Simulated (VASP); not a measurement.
# Au: single point with r2SCAN

Crystal: Au.

```
Au
1.0
     0.00000    2.01243    2.01243
     2.01243    0.00000    2.01243
     2.01243    2.01243    0.00000
Au
1
Direct
  0.00000 0.00000 0.00000
```

```json
{
  "Program": "VASP 6.6.1",
  "Task": "single point",
  "Functional": "r2SCAN",
  "Potentials or basis": "VASP PAW PBE potentials, release 64 (Au)",
  "Cutoff": "550 eV",
  "k mesh": "8 × 8 × 8",
  "Occupations": "gaussian, width 0.05 eV",
  "Spin": "non-collinear spin, zero start, spin-orbit coupling",
  "Starting moments": "[[0.0, 0.0, 0.0]] μB",
  "Dipole correction": "no",
  "Further INCAR settings": "ALGO = Normal; EDIFF = 1e-06; NBANDS = 22"
}
```

The pressure is 14.5 GPa. The net moment is 0.00 μB per cell. The valence electrons inside the program's atomic spheres are Au 9.75.

Moments on the atoms (μB; x, y, z):
```
Au  0.00 0.00 0.00
```

Wall time 97 s on 1 thread of Intel Xeon 8481C, with other jobs on the host, peak memory 0.22 GiB.

Caveat: the cell stands under pressure; the PAW data sets were made with another functional, which shifts forces and pressure a little.
